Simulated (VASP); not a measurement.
# Si3B4 (Pm-3m) in VASP: single point with PBE

Aim: the single point of Si3B4 with PBE.

All numbers are computed with VASP 6.6.1; they aren't measurements. Logs are shortened: lines on timing, memory, paths and dates and some standing lists are left out, and cuts for length are marked.

## Step 1: The cell of the first run

Symmetry: Pm-3m, No. 221, cubic system. The conventional cell has a = 4.146 Å, b = 4.146 Å, c = 4.146 Å, α = 90.00°, β = 90.00°, γ = 90.00°. Si (site symmetry 4/mmm) has 4 B at 2.07 Å within 2.7 Å. Within 2.7 Å of B (site symmetry 4/mmm) lie 4 Si at 2.07 Å and 2 B at 2.07 Å. Within 2.7 Å of B (site symmetry m-3m) lie 6 B at 2.07 Å.

The cell was generated, and may not be a known phase.

## Step 2: Single point, PBE

INCAR

```
SYSTEM = Si3B4
PREC = Accurate
ENCUT = 500
EDIFF = 1E-6
ISMEAR = 0
SIGMA = 0.1
LREAL = .False.
LASPH = .True.
NELM = 120
ALGO = Normal
ISIF = 2
LWAVE = .False.
LCHARG = .True.
GGA = PE
LELF = .True.
LVHAR = .True.
NBANDS = 21
GGA_COMPAT = .False.
```

KPOINTS

```
regular mesh
0
Gamma
  4 4 4
  0 0 0
```

POSCAR

```
Si3B4
1.0
    4.1456496311      0.0000000000      0.0000000000
    0.0000000000      4.1456496311      0.0000000000
    0.0000000000      0.0000000000      4.1456496311
Si B
3 4
Direct
    0.0000000000      0.5000000000      0.5000000000
    0.5000000000      0.0000000000      0.5000000000
    0.5000000000      0.5000000000      0.0000000000
    0.5000000000      0.0000000000      0.0000000000
    0.0000000000      0.5000000000      0.0000000000
    0.0000000000      0.0000000000      0.5000000000
    0.0000000000      0.0000000000      0.0000000000
```

Potentials or basis: VASP PAW PBE potentials, release 64 (Si, B).

Started as:

```console
$ cat potpaw_PBE.64/Si/POTCAR potpaw_PBE.64/B/POTCAR > POTCAR
$ mpirun -np 1 vasp_std > vasp.out
```

OUTCAR:

```text
SYSTEM = Si3B4
   PREC = Accurate
   ENCUT = 500
   EDIFF = 1E-6
   ISMEAR = 0
   LREAL = .False.
   LASPH = .True.
   NELM = 120
   ISIF = 2
   GGA = PE

 ion  position               nearest neighbor table
   1  0.000  0.500  0.500-   5 2.07   6 2.07   5 2.07   6 2.07   3 2.93   2 2.93   2 2.93   3 2.93
                             2 2.93   3 2.93   3 2.93   2 2.93
   2  0.500  0.000  0.500-   4 2.07   6 2.07   4 2.07   6 2.07   3 2.93   1 2.93   1 2.93   3 2.93
                             3 2.93   1 2.93   3 2.93   1 2.93
   3  0.500  0.500  0.000-   4 2.07   5 2.07   4 2.07   5 2.07   1 2.93   2 2.93   2 2.93   1 2.93
                             2 2.93   1 2.93   2 2.93   1 2.93
   4  0.500  0.000  0.000-   2 2.07   3 2.07   7 2.07   2 2.07   3 2.07   7 2.07
   5  0.000  0.500  0.000-   1 2.07   3 2.07   7 2.07   1 2.07   7 2.07   3 2.07
   6  0.000  0.000  0.500-   1 2.07   2 2.07   7 2.07   7 2.07   1 2.07   2 2.07
   7  0.000  0.000  0.000-   4 2.07   5 2.07   6 2.07   6 2.07   5 2.07   4 2.07

  LATTYP: Found a simple cubic cell.
 ALAT       =     4.1456496311

  Lattice vectors:

 A1 = (   4.1456496311,   0.0000000000,   0.0000000000)
 A2 = (   0.0000000000,   4.1456496311,   0.0000000000)
 A3 = (   0.0000000000,   0.0000000000,   4.1456496311)

Analysis of symmetry for initial positions (statically):
=====================================================================
 Subroutine PRICEL returns:
 Original cell was already a primitive cell.

 Routine SETGRP: Setting up the symmetry group for a
 simple cubic supercell.

 Subroutine GETGRP returns: Found 48 space group operations
 (whereof 48 operations were pure point group operations)
 out of a pool of 48 trial point group operations.

The static configuration has the point symmetry O_h .

Analysis of symmetry for dynamics (positions and initial velocities):
=====================================================================
 Subroutine PRICEL returns:
 Original cell was already a primitive cell.

 Routine SETGRP: Setting up the symmetry group for a
 simple cubic supercell.

 Subroutine GETGRP returns: Found 48 space group operations
 (whereof 48 operations were pure point group operations)
 out of a pool of 48 trial point group operations.

The dynamic configuration has the point symmetry O_h .

 Subroutine INISYM returns: Found 48 space group operations
 (whereof 48 operations are pure point group operations),
 and found     1 'primitive' translations

----------------------------------------------------------------------------------------

                                     Primitive cell

  volume of cell :      71.2488

  direct lattice vectors                    reciprocal lattice vectors
     4.145649631  0.000000000  0.000000000     0.241216718  0.000000000  0.000000000
     0.000000000  4.145649631  0.000000000     0.000000000  0.241216718  0.000000000
     0.000000000  0.000000000  4.145649631     0.000000000  0.000000000  0.241216718

  length of vectors
     4.145649631  4.145649631  4.145649631     0.241216718  0.241216718  0.241216718

  position of ions in fractional coordinates (direct lattice)
     0.000000000  0.500000000  0.500000000
     0.500000000  0.000000000  0.500000000
     0.500000000  0.500000000  0.000000000
     0.500000000  0.000000000  0.000000000
     0.000000000  0.500000000  0.000000000
     0.000000000  0.000000000  0.500000000
     0.000000000  0.000000000  0.000000000

  ion indices of the primitive-cell ions
   primitive index   ion index
                 1           1
                 2           2
                 3           3
                 4           4
                 5           5
                 6           6
                 7           7

----------------------------------------------------------------------------------------

 KPOINTS: regular mesh

Automatic generation of k-mesh.
 Grid dimensions read from file:
 generate k-points for:    4    4    4

 Generating k-lattice:

  Cartesian coordinates                     Fractional coordinates (reciprocal lattice)
     0.060304180  0.000000000  0.000000000     0.250000000  0.000000000  0.000000000
     0.000000000  0.060304180  0.000000000     0.000000000  0.250000000  0.000000000
     0.000000000  0.000000000  0.060304180     0.000000000  0.000000000  0.250000000

  Length of vectors
     0.060304180  0.060304180  0.060304180

  Shift w.r.t. Gamma in fractional coordinates (k-lattice)
     0.000000000  0.000000000  0.000000000

 Subroutine IBZKPT returns following result:
 ===========================================

 Found     10 irreducible k-points:

 Following reciprocal coordinates:
            Coordinates               Weight
  0.000000  0.000000  0.000000      1.000000
  0.250000  0.000000  0.000000      6.000000
  0.500000  0.000000  0.000000      3.000000
  0.250000  0.250000  0.000000     12.000000
  0.500000  0.250000  0.000000     12.000000
  0.500000  0.500000  0.000000      3.000000
  0.250000  0.250000  0.250000      8.000000
  0.500000  0.250000  0.250000     12.000000
  0.500000  0.500000  0.250000      6.000000
  0.500000  0.500000  0.500000      1.000000
   k-points           NKPTS =     10   k-points in BZ     NKDIM =     10   number of bands    NBANDS=     21
   number of dos      NEDOS =    301   number of ions     NIONS =      7
   total plane-waves  NPLWV =  27000
   dimension x,y,z NGX =    30 NGY =   30 NGZ =   30
   dimension x,y,z NGXF=    60 NGYF=   60 NGZF=   60
   ions per type =               3   4
   NGX,Y,Z   is equivalent  to a cutoff of  12.03, 12.03, 12.03 a.u.
   NGXF,Y,Z  is equivalent  to a cutoff of  24.06, 24.06, 24.06 a.u.
 SYSTEM =  Si3B4
   PREC   = accura    normal or accurate (medium, high low for compatibility)
   ISTART =      0    job   : 0-new  1-cont  2-samecut
   ICHARG =      2    charge: 1-file 2-atom 10-const
   ISPIN  =      1    spin polarized calculation?
   LNONCOLLINEAR =      F non collinear calculations
   LSORBIT =      F    spin-orbit coupling
   LASPH  =      T    aspherical Exc in radial PAW
   ENCUT  =  500.0 eV  36.75 Ry    6.06 a.u.   7.56  7.56  7.56*2*pi/ulx,y,z
   NELM   =    120;   NELMIN=  2; NELMDL= -5     # of ELM steps
   EDIFF  = 0.1E-05   stopping-criterion for ELM
   LREAL  =      F    real-space projection
[... 7 lines left out ...]
   TEBEG  =    0.0;   TEEND  =   0.0 temperature during run
   PSTRESS=    0.0 pullay stress
   NELECT =      24.0000    total number of electrons
   NUPDOWN=      -1.0000    fix difference up-down
   EMIN   =  10.00;   EMAX   =-10.00  energy-range for DOS
   EFERMI =   0.00;   METHOD = LEGACY
   ISMEAR =     0;   SIGMA  =   0.10  broadening in eV -4-tet -1-fermi 0-gaus
   EFERMI_NEDOS =   21; number of points for ismear=-14 and -15
   IALGO  =     38    algorithm
   IMIX   =      4    mixing-type and parameters
     AMIX     =   0.40;   BMIX     =  1.00
     AMIX_MAG =   1.60;   BMIX_MAG =  1.00
  volume/ion in A,a.u.               =      10.18        68.69
  Fermi-wavevector in a.u.,A,eV,Ry     =   1.139076  2.152541 17.653475  1.297494
  Thomas-Fermi vector in A             =   2.275780
   LORBIT       =      0    0 simple, 1 ext, 2 COOP (PROOUT), +10 PAW based schemes
   GGA     = PE    functional components
   LHFCALC =     F    Hartree Fock is set to
   AEXX    =    0.0000 exact exchange contribution
   IVDW    =     0    specifies the selected vdW correction
   LEPSILON=     F    determine dielectric tensor
   LRPA    =     F    only Hartree local field effects (RPA)
 non-spin polarized calculation
 Gauss-broadening in eV      SIGMA  =   0.10
  energy-cutoff  :      500.00
  volume of cell :       71.25
 maximum number of plane-waves:      1856
   NGX = 15   NGY = 15   NGZ = 15

 number of electron      23.9999996 magnetization

 Free energy of the ion-electron system (eV)
  ---------------------------------------------------
  ext. energy  EPLUGINS =         0.00000000
  ---------------------------------------------------
  free energy    TOTEN  =       -37.51666291 eV

  energy without entropy =      -37.50569962  energy(sigma->0) =      -37.51118127

 E-fermi :   8.1654     XC(G=0): -11.5236

 val. band max:        8.1216501726   @ k =   0.2500   0.2500   0.0000
 cond. band min:       8.3109214427   @ k =   0.5000   0.2500   0.0000
 fundamental gap:      0.1892712701
 Fermi energy:         8.1654384895

 k-point     1 :       0.0000    0.0000    0.0000
  band No.  band energies     occupation
      1      -6.2184      2.00000
      2       0.8578      2.00000
      3       0.8578      2.00000
      4       1.2787      2.00000
      5       1.2787      2.00000
      6       1.2787      2.00000
[... 13 lines left out ...]
     20      13.5958      0.00000
     21      13.5958      0.00000

 k-point     2 :       0.2500    0.0000    0.0000
  band No.  band energies     occupation
      1      -5.7381      2.00000
      2      -1.9529      2.00000
      3       1.2845      2.00000
      4       1.7312      2.00000
      5       1.7312      2.00000
      6       2.8111      2.00000
[... 13 lines left out ...]
     20      14.3142      0.00000
     21      15.7773      0.00000

 k-point     3 :       0.5000    0.0000    0.0000
  band No.  band energies     occupation
      1      -4.4238      2.00000
      2      -4.1748      2.00000
      3       2.4553      2.00000
      4       2.6338      2.00000
      5       2.7178      2.00000
      6       2.7178      2.00000
[... 13 lines left out ...]
     20      15.2191      0.00000
     21      15.3234      0.00000
[... 121 lines left out ...]
 k-point     9 :       0.5000    0.5000    0.2500
  band No.  band energies     occupation
      1      -2.2406      2.00000
      2      -2.2406      2.00000
      3      -1.9715      2.00000
      4      -1.2968      2.00000
      5       1.4628      2.00000
      6       1.4628      2.00000
[... 13 lines left out ...]
     20      15.1593      0.00000
     21      15.7425      0.00000

 k-point    10 :       0.5000    0.5000    0.5000
  band No.  band energies     occupation
      1      -0.8872      2.00000
      2      -0.8872      2.00000
      3      -0.8872      2.00000
      4      -0.7794      2.00000
      5      -0.7794      2.00000
      6      -0.7794      2.00000
[... 13 lines left out ...]
     20      14.9864      0.00000
     21      15.1569      0.00000

------------------------ aborting loop because EDIFF is reached ----------------------------------------

  FORCE on cell =-STRESS in cart. coord.  units (eV):
  Direction    XX          YY          ZZ          XY          YZ          ZX
  --------------------------------------------------------------------------------------
  -------------------------------------------------------------------------------------
  Total        0.0772316      0.0772316      0.0772316     -0.0000000      0.0000000     -0.0000000
  in kB        1.7367119      1.7367119      1.7367119     -0.0000000      0.0000000     -0.0000000
  external PRESSURE =       1.7367119 kB  Pullay stress =       0.0000000 kB

 VOLUME and BASIS-vectors are now :
 -----------------------------------------------------------------------------
  energy-cutoff  :      500.00
  volume of cell :       71.25
      direct lattice vectors                 reciprocal lattice vectors
     4.145649631  0.000000000  0.000000000     0.241216718  0.000000000  0.000000000
     0.000000000  4.145649631  0.000000000     0.000000000  0.241216718  0.000000000
     0.000000000  0.000000000  4.145649631     0.000000000  0.000000000  0.241216718

 POSITION                                       TOTAL-FORCE (eV/Angst)
 -----------------------------------------------------------------------------------
      0.00000      2.07282      2.07282         0.000000      0.000000      0.000000
      2.07282      0.00000      2.07282         0.000000      0.000000      0.000000
      2.07282      2.07282      0.00000         0.000000      0.000000      0.000000
      2.07282      0.00000      0.00000         0.000000      0.000000      0.000000
      0.00000      2.07282      0.00000         0.000000      0.000000      0.000000
      0.00000      0.00000      2.07282         0.000000      0.000000      0.000000
      0.00000      0.00000      0.00000         0.000000      0.000000      0.000000
 -----------------------------------------------------------------------------------
    total drift:                               -0.000000     -0.000000      0.000000

  FREE ENERGIE OF THE ION-ELECTRON SYSTEM (eV)
  ---------------------------------------------------
  free  energy   TOTEN  =       -37.5166629140 eV

  energy  without entropy=      -37.5056996249  energy(sigma->0) =      -37.51118127
```

It took 7.3 s on 1 thread of Intel Xeon (Emerald Rapids), shared host; peak memory 0.16 GiB.

What came out:

- Free energy: -37.5167 eV
- Pressure: 0.2 GPa
- Band gap on the k mesh: zero (bands 12 and 13 overlap by 4.16 eV)

Levels at points of the mesh, in eV from the Fermi level:
```
           k point  band 9  band 10  band 11  band 12  band 13  band 14  band 15  band 16
(0.00, 0.00, 0.00)   -2.12    -2.12    -0.22    -0.22    -0.22     1.87     1.87     3.46
(0.50, 0.00, 0.00)   -4.37    -3.53    -0.25    -0.25     1.67     2.62     2.62     3.07
(0.50, 0.50, 0.00)   -3.46    -3.42    -1.33    -0.54     1.36     2.71     3.09     3.09
(0.50, 0.50, 0.50)    1.76     1.76     1.76     3.64     3.64     4.43     4.43     4.43
```

Caveat: the k points lie up to 0.38 Å⁻¹ apart, too coarse for converged energies and pressures of a metal.

The gap in the log of VASP goes by the Fermi energy; the results here count the filled bands.